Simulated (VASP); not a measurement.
Runs of VASP 6.6.1 on Mg. The structure is that of space group Fm-3m (No. 225), or close to it. The cells are those of the table. This isn't the form of Mg at room conditions, which is hcp.

```csv
task,cell,gap on the mesh (eV),pressure (GPa)
relaxation of cell and atoms,"relaxed to 20 GPa from a = 3.203 Å, angles 60.0°, 1 atom",none,20.0
relaxation of cell and atoms,"relaxed from a = 3.203 Å, angles 60.0°, 1 atom",none,0.0
relaxation of cell and atoms,"relaxed to 60 GPa from a = 3.203 Å, angles 60.0°, 1 atom",none,60.0
single point,"a = 3.176 Å, angles 60.0°, 1 atom",none,0.0
single point,"a = 2.873 Å, angles 60.0°, 1 atom",none,(a)
relaxation of cell and atoms,"relaxed to 40 GPa from a = 3.203 Å, angles 60.0°, 1 atom",none,40.0
single point,"a = 2.732 Å, angles 60.0°, 1 atom",none,40.8
single point,"a = 2.639 Å, angles 60.0°, 1 atom",none,61.4
```

Alike in all rows: level PBEsol; potentials or basis VASP PAW PBE potentials, release 64 (Mg); no spin polarisation; k mesh 7 × 7 × 7; cutoff (eV) 600; smearing methfessel-paxton 0.1 eV.

Q: Fill in the values left out.

A: (a) 20.3.

Caveats: some runs use coarse meshes; the PAW data sets were made with another functional, which shifts forces and pressure a little; the cell is relaxed towards a set pressure, so the run minimises the enthalpy, not the energy (at least some runs).

A gap of «none» marks levels without a gap at the run's occupations.

Wall-clock times: PBEsol single point (4 runs), 2.2 to 4 s each; PBEsol cell relaxation (4 runs), 6.5 to 40 s each. They ran on one MPI rank of Intel Xeon Platinum 8375C (Ice Lake). Launch command: `mpirun -np 1 vasp_std > vasp.out`. This isn't a like-for-like benchmark. The hosts were shared with other jobs.
